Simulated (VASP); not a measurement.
**Be: single point with PBEsol**

The system is Be.

```xyz
2
Lattice="2.2505 0.0000 0.0000 -1.1252 1.9490 0.0000 0.0000 0.0000 3.5457" Properties=species:S:1:pos:R:3 pbc="T T T"
Be    0.0000    1.2993    0.8864
Be    1.1252    0.6497    2.6592
```

```yaml
Program: VASP 6.6.1
Task: single point
Functional: PBEsol
Potentials_or_basis: VASP PAW PBE potentials, release 64 (Be)
Cutoff: 520 eV
k_mesh: 24 × 24 × 14
Occupations: fermi-dirac, width 0.1 eV
Spin: no spin polarisation
```

```json
{"Pressure": "1.4 GPa", "Band gap on the k mesh": "zero (bands 2 and 3 overlap by 2.07 eV)"}
```

Stress tensor (GPa, compression positive):
```
1.36 0.00 0.00
0.00 1.36 0.00
0.00 0.00 1.44
```

Levels at points of the mesh, in eV from the Fermi level:
```csv
k point,band 1,band 2,band 3,band 4,band 5,band 6
"(0.00, 0.00, 0.00)",-11.42,-4.51,1.19,16.23,16.23,19.11
"(0.50, 0.00, 0.00)",-5.07,-3.13,3.68,6.56,6.87,9.54
"(0.00, 0.00, 0.50)",-9.25,-9.25,10.85,10.85,17.90,17.90
"(0.50, 0.00, 0.50)",-3.68,-3.68,1.65,1.65,12.18,12.18
```

Run time: 26 s on 1 thread of Intel(R) Xeon(R) 6975P-C (Granite Rapids) (shared host), peak memory 0.17 GiB.

Caveat: the PAW data sets were made with another functional, which shifts forces and pressure a little.
